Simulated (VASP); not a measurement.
# MgCu2Br4 (P1) in VASP: relaxation of cell and atoms with PBEsol

Aim: the relaxation of cell and atoms of MgCu2Br4 with PBEsol.

All numbers are computed with VASP 6.6.1; they aren't measurements. Logs are shortened: lines on timing, memory, paths and dates and some standing lists are left out, and cuts for length are marked.

### 1 The cell of the first run

The typed cell holds 7 atoms: a = 5.926 Å, b = 5.949 Å, c = 5.891 Å, α = 107.76°, β = 109.43°, γ = 111.03°.

### 2 Relaxation of cell and atoms, PBEsol

Input file INCAR:

```
SYSTEM = MgCu2Br4
  ALGO = Normal
  EDIFF = 1E-7
  EDIFFG = -0.01
  ENCUT = 600
  GGA = PS
  GGA_COMPAT = .FALSE.
  IBRION = 2
  ISIF = 3
  ISMEAR = -1
  LASPH = .TRUE.
  LCHARG = .FALSE.
  LREAL = .FALSE.
  LWAVE = .FALSE.
  NELM = 120
  NELMIN = 4
  NSW = 100
  PREC = Accurate
  SIGMA = 0.05
```

Input file KPOINTS:

```
k-points
0
G
  4 4 4
  0 0 0
```

Input file POSCAR:

```
MgCu2Br4
1.0
   -3.4829860903      3.4285993314      3.3521185021
    3.5144121429     -3.4160264039      3.3712496827
    3.4652861309      3.3983264444     -3.3393601426
Mg Cu Br
1 2 4
Direct
   -0.0107036150     -0.0016481796     -0.0000925891
    0.7651793000      0.2540680756      0.5103926580
    0.2521698832      0.7543566892      0.4993196624
    0.2682163959      0.2522740083      0.5302462604
    0.7509563531      0.7414252529      0.4977164336
    0.2619037970      0.7446188490     -0.0151652740
    0.7653663410      0.2805834893      0.0252608472
```

Potentials or basis: VASP PAW PBE potentials, release 64 (Mg, Cu, Br).

Launch:

```console
$ cat potpaw_PBE.64/Mg/POTCAR potpaw_PBE.64/Cu/POTCAR potpaw_PBE.64/Br/POTCAR > POTCAR
$ mpirun -np 1 vasp_std > vasp.out
```

OUTCAR:

```text
SYSTEM = MgCu2Br4
   EDIFF = 1E-7
   EDIFFG = -0.01
   ENCUT = 600
   GGA = PS
   IBRION = 2
   ISIF = 3
   ISMEAR = -1
   LASPH = .TRUE.
   LREAL = .FALSE.
   NELM = 120
   NELMIN = 4
   NSW = 100
   PREC = Accurate

 ion  position               nearest neighbor table
   1  0.989  0.998  1.000-   5 2.45   7 2.49   6 2.58   4 2.58
   2  0.765  0.254  0.510-
   3  0.252  0.754  0.499-
   4  0.268  0.252  0.530-   1 2.58
   5  0.751  0.741  0.498-   1 2.45
   6  0.262  0.745  0.985-   1 2.58
   7  0.765  0.281  0.025-   1 2.49

  LATTYP: Found a triclinic cell.
 ALAT       =    15.1970445307
 B/A-ratio  =     0.6293329148
 C/A-ratio  =     0.3910268495
 COS(alpha) =     0.0063788780
 COS(beta)  =     0.2616584245
 COS(gamma) =     0.9488243426

  Lattice vectors:

 A1 = (   0.0668259714, -13.6412786241,   6.6978514658)
 A2 = (   0.0491260120,  -6.8143528483,   6.7106098253)
 A3 = (  -3.4967121835,  -3.4108993719,  -3.3840080422)

Analysis of symmetry for initial positions (statically):
=====================================================================
 Subroutine PRICEL returns:
 Original cell was already a primitive cell.

 Routine SETGRP: Setting up the symmetry group for a
 triclinic supercell.

 Subroutine GETGRP returns: Found  1 space group operations
 (whereof  1 operations were pure point group operations)
 out of a pool of  2 trial point group operations.

The static configuration has the point symmetry C_1 .

Analysis of symmetry for dynamics (positions and initial velocities):
=====================================================================
 Subroutine PRICEL returns:
 Original cell was already a primitive cell.

 Routine SETGRP: Setting up the symmetry group for a
 triclinic supercell.

 Subroutine GETGRP returns: Found  1 space group operations
 (whereof  1 operations were pure point group operations)
 out of a pool of  2 trial point group operations.

The dynamic configuration has the point symmetry C_1 .

 Subroutine INISYM returns: Found  1 space group operations
 (whereof  1 operations are pure point group operations),
 and found     1 'primitive' translations

----------------------------------------------------------------------------------------

                                     Primitive cell
[... 118 lines left out ...]
   IALGO  =     38    algorithm
   IMIX   =      4    mixing-type and parameters
     AMIX     =   0.40;   BMIX     =  1.00
     AMIX_MAG =   1.60;   BMIX_MAG =  1.00
  volume/ion in A,a.u.               =      22.88       154.42
  Fermi-wavevector in a.u.,A,eV,Ry     =   1.125143  2.126211 17.224241  1.265946
  Thomas-Fermi vector in A             =   2.261818
   LORBIT       =      0    0 simple, 1 ext, 2 COOP (PROOUT), +10 PAW based schemes
   GGA     = PS    functional components
   LHFCALC =     F    Hartree Fock is set to
   AEXX    =    0.0000 exact exchange contribution
   IVDW    =     0    specifies the selected vdW correction
   LEPSILON=     F    determine dielectric tensor
   LRPA    =     F    only Hartree local field effects (RPA)
 conjugate gradient relaxation of ions
 non-spin polarized calculation
  energy-cutoff  :      600.00
  volume of cell :      160.18
 maximum number of plane-waves:      5364
   NGX = 23   NGY = 23   NGZ = 23

--------------------------------------- Ionic step        1  -------------------------------------------

 number of electron      52.0000005 magnetization

 Free energy of the ion-electron system (eV)
  ---------------------------------------------------
  ext. energy  EPLUGINS =         0.00000000
  ---------------------------------------------------
  free energy    TOTEN  =       -19.89818220 eV

  energy without entropy =      -19.89236679  energy(sigma->0) =      -19.89527450

------------------------ aborting loop because EDIFF is reached ----------------------------------------

  FORCE on cell =-STRESS in cart. coord.  units (eV):
  Direction    XX          YY          ZZ          XY          YZ          ZX
  --------------------------------------------------------------------------------------
  -------------------------------------------------------------------------------------
  Total       -1.4127975      0.4860074      0.7492268      0.0454652      0.0564570      0.1759800
  in kB      -14.1314076      4.8612546      7.4940885      0.4547621      0.5647076      1.7602277
  external PRESSURE =      -0.5920215 kB  Pullay stress =       0.0000000 kB
[... 104 lines left out ...]
  FREE ENERGIE OF THE ION-ELECTRON SYSTEM (eV)
  ---------------------------------------------------
  free  energy   TOTEN  =       -20.0675064951 eV

  energy  without entropy=      -20.0618722284  energy(sigma->0) =      -20.06468936

[... ionic steps 4 to 37 ...]

--------------------------------------- Ionic step       38  -------------------------------------------

 number of electron      52.0000002 magnetization

------------------------ aborting loop because EDIFF is reached ----------------------------------------
[... 77 lines left out ...]
--------------------------------------- Ionic step       40  -------------------------------------------

 number of electron      52.0000001 magnetization

 Free energy of the ion-electron system (eV)
  ---------------------------------------------------
  ext. energy  EPLUGINS =         0.00000000
  ---------------------------------------------------
  free energy    TOTEN  =       -22.19224220 eV

  energy without entropy =      -22.19224107  energy(sigma->0) =      -22.19224163

 E-fermi :   2.9333     XC(G=0):  -8.8039

 val. band max:        2.2534989925   @ k =   0.0000   0.0000   0.5000
 cond. band min:       3.4607005502   @ k =   0.0000   0.0000   0.0000
 fundamental gap:      1.2072015577
 Fermi energy:         2.9332944739

 k-point     1 :       0.0000    0.0000    0.0000
  band No.  band energies     occupation
      1     -13.5842      2.00000
      2     -12.9137      2.00000
      3     -12.7892      2.00000
      4     -12.7866      2.00000
      5      -2.8951      2.00000
      6      -2.6220      2.00000
[... 805 lines left out ...]
     30       6.8649      0.00000
     31       7.5392      0.00000

 [... further k-points ...]

------------------------ aborting loop because EDIFF is reached ----------------------------------------

  FORCE on cell =-STRESS in cart. coord.  units (eV):
  Direction    XX          YY          ZZ          XY          YZ          ZX
  --------------------------------------------------------------------------------------
  -------------------------------------------------------------------------------------
  Total        0.0099355      0.0248360      0.0019790      0.0046741     -0.0000631     -0.0063103
  in kB        0.0901293      0.2252986      0.0179523      0.0424004     -0.0005723     -0.0572432
  external PRESSURE =       0.1111267 kB  Pullay stress =       0.0000000 kB
[... 22 lines left out ...]
  FREE ENERGIE OF THE ION-ELECTRON SYSTEM (eV)
  ---------------------------------------------------
  free  energy   TOTEN  =       -22.1922421974 eV

  energy  without entropy=      -22.1922410719  energy(sigma->0) =      -22.19224163

 reached required accuracy - stopping structural energy minimisation
```

CONTCAR:

```text
MgCu2Br4
   1.00000000000000
    -3.6620618382251173    3.6650750543929025    3.2798595476350898
     3.6794791164274989   -3.6645441905033702    3.2809227875566842
     3.6617838779532166    3.6688553159753812   -3.2865988255448499
  Mg              Cu              Br
     1     2     4
Direct
     0.0076513700581225    0.0038317848101815    0.0068701723879018
     0.7592476275700271    0.2534840645839239    0.5076769852819497
     0.2557951198879725    0.7539466576524301    0.5060751809744038
     0.3208115796203160    0.1656611701690621    0.4811691630740684
     0.6942647466201257    0.8414014857828901    0.5322798288743301
     0.1697424091038425    0.6910078612105961    0.8558611924633408
     0.8455756023395981    0.3163451604909218    0.1577454754440049

  0.00000000E+00  0.00000000E+00  0.00000000E+00
  0.00000000E+00  0.00000000E+00  0.00000000E+00
  0.00000000E+00  0.00000000E+00  0.00000000E+00
  0.00000000E+00  0.00000000E+00  0.00000000E+00
  0.00000000E+00  0.00000000E+00  0.00000000E+00
  0.00000000E+00  0.00000000E+00  0.00000000E+00
  0.00000000E+00  0.00000000E+00  0.00000000E+00
```

It took 67 min on 1 thread of Intel Xeon 6975P-C (Granite Rapids), shared host; peak memory 0.5 GiB.

Results:

```
Free energy                           : -22.1922 eV
Relaxed volume                        : 25.23 Å³/atom
Relaxed cell                          : a = 6.132 Å, b = 6.143 Å, c = 6.138 Å, α = 106.57°, β = 106.58°, γ = 115.38°
Space group after relaxing (to 0.1 Å) : I4/m (No. 87)
Energy gained by relaxing             : 327.7 meV/atom
Ionic steps                           : 40
Pressure after relaxing               : 0.0 GPa
Largest force after relaxing          : 0.009 eV/Å
Band gap on the k mesh                : 1.21 eV (least direct gap 1.39 eV)
```

Forces in eV/Å, atoms in the order of the input:
```
Mg  -0.006 -0.001  0.000
Cu   0.001 -0.003 -0.003
Cu  -0.004  0.006  0.004
Br   0.005  0.003  0.001
Br   0.001 -0.003  0.001
Br   0.003  0.005 -0.003
Br   0.001 -0.007  0.000
```

Step by step:
```csv
step,energy change (eV),largest force (eV/Å),pressure (GPa),volume (Å³)
1,0.0000,0.6933,-0.06,160.18
2,-0.0854,0.7334,0.07,159.97
3,-0.1693,0.9988,0.71,159.43
4,-0.2156,1.0876,0.58,159.87
5,-0.3634,1.3221,0.22,161.18
6,-0.6573,1.6814,-0.25,163.79
7,-0.9774,2.3030,0.17,168.94
8,-1.0743,2.0943,0.08,169.70
9,-1.2409,1.5377,0.17,171.96
10,-1.2486,1.3900,0.32,172.64
11,-1.3337,1.2218,-0.04,172.74
12,-1.5299,0.8403,-0.97,173.00
13,-1.7044,0.8198,-2.14,173.39
14,-1.8217,0.7267,-1.17,168.95
15,-1.9270,0.6992,1.83,159.11
16,-2.0228,0.6759,1.79,159.12
17,-2.0900,0.6996,2.16,159.02
18,-2.1864,0.5693,-0.23,166.77
19,-2.1896,0.5709,-0.68,168.52
20,-2.2374,0.3610,-0.24,168.32
21,-2.2594,0.1654,0.41,168.06
22,-2.2697,0.1381,0.07,170.10
23,-2.2741,0.1416,-0.24,172.29
24,-2.2805,0.0633,0.14,171.98
25,-2.2810,0.0726,0.28,171.87
26,-2.2856,0.0861,0.06,173.57
27,-2.2866,0.1102,-0.10,174.81
28,-2.2904,0.0737,-0.03,175.29
29,-2.2916,0.0506,0.04,175.70
30,-2.2927,0.0485,-0.06,176.27
31,-2.2927,0.0497,-0.06,176.34
32,-2.2933,0.0319,0.04,176.06
33,-2.2934,0.0321,0.07,176.00
34,-2.2936,0.0249,-0.06,176.56
35,-2.2936,0.0213,-0.01,176.40
36,-2.2938,0.0142,-0.01,176.42
37,-2.2938,0.0154,0.01,176.43
38,-2.2939,0.0113,0.00,176.56
39,-2.2940,0.0104,-0.01,176.65
40,-2.2941,0.0088,0.01,176.62
```

Final structure:
```cif
data_structure
_symmetry_space_group_name_H-M 'P 1'
_symmetry_Int_Tables_number 1
_cell_length_a 6.1320
_cell_length_b 6.1426
_cell_length_c 6.1377
_cell_angle_alpha 106.574
_cell_angle_beta 106.585
_cell_angle_gamma 115.380
_cell_volume 176.62
loop_
_atom_site_label
_atom_site_type_symbol
_atom_site_fract_x
_atom_site_fract_y
_atom_site_fract_z
_atom_site_occupancy
Mg1 Mg 0.00765 0.00383 0.00687 1
Cu1 Cu 0.75925 0.25348 0.50768 1
Cu2 Cu 0.25580 0.75395 0.50608 1
Br1 Br 0.32081 0.16566 0.48117 1
Br2 Br 0.69426 0.84140 0.53228 1
Br3 Br 0.16974 0.69101 0.85586 1
Br4 Br 0.84558 0.31635 0.15775 1
```

Caveat: the PAW data sets were made with another functional, which shifts forces and pressure a little. A k mesh can miss the band edges.
